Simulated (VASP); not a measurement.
A run of VASP 6.6.1 is set up as follows.

The input INCAR:

```
SYSTEM = CaSe
ALGO = Normal
EDIFF = 1E-6
ENCUT = 520
GGA = PE
ISIF = 2
ISMEAR = -1
LASPH = .True.
LCHARG = .True.
LELF = .True.
LREAL = Auto
LVHAR = .True.
LWAVE = .False.
NBANDS = 78
NELM = 100
PREC = Accurate
SIGMA = 0.052
```

The input KPOINTS:

```
k-points
0
Gamma
  2 2 2
  0 0 0
```

Contents of POSCAR:

```
CaSe
1.0
    0.0000000000      6.5591227423      6.5591227423
    6.5591227423      0.0000000000      6.5591227423
    6.5591227423      6.5591227423      0.0000000000
Ca Se
8 8
Direct
   -0.0105636840      0.0282777907     -0.0121530734
    0.0173260975     -0.0339025520      0.4970105193
   -0.0073342887      0.5077824628      0.0016220919
    0.0065897532      0.4795461411      0.5212110116
    0.4794359129      0.0077984514      0.0044330623
    0.5163416105     -0.0023437585      0.4900679750
    0.4892706885      0.4934447223      0.0226494466
    0.5241196323      0.4958989377      0.4852845609
    0.1083099109      0.1319121526      0.1335480421
    0.1298919891      0.1335682430      0.6202493321
    0.1178284857      0.6167044983      0.1477271486
    0.1347871560      0.6277916517      0.6190511536
    0.6335979922      0.1310018174      0.1067411036
    0.6356818074      0.1238533005      0.6162465864
    0.6257797210      0.6305619154      0.1142321968
    0.6064158511      0.6165316855      0.6370658340
```

Potentials or basis: VASP PAW PBE potentials, release 64 (Ca_sv, Se).

The run is started by

```console
$ cat potpaw_PBE.64/Ca_sv/POTCAR potpaw_PBE.64/Se/POTCAR > POTCAR
$ mpirun -np 1 vasp_std > vasp.out
```

(1) Estimate the largest force.

(2) Predict the pressure.

## Answers

(1) 1.813 eV/Å.

(2) 1.0 GPa.

Caveat: forces of over 1 eV/Å act on the atoms, so gaps and moduli don't describe the material at rest.

The PBE single point behind this (16 atoms in its input) took 24 min on one MPI rank of Intel Xeon 8259CL. The host was shared with other jobs.
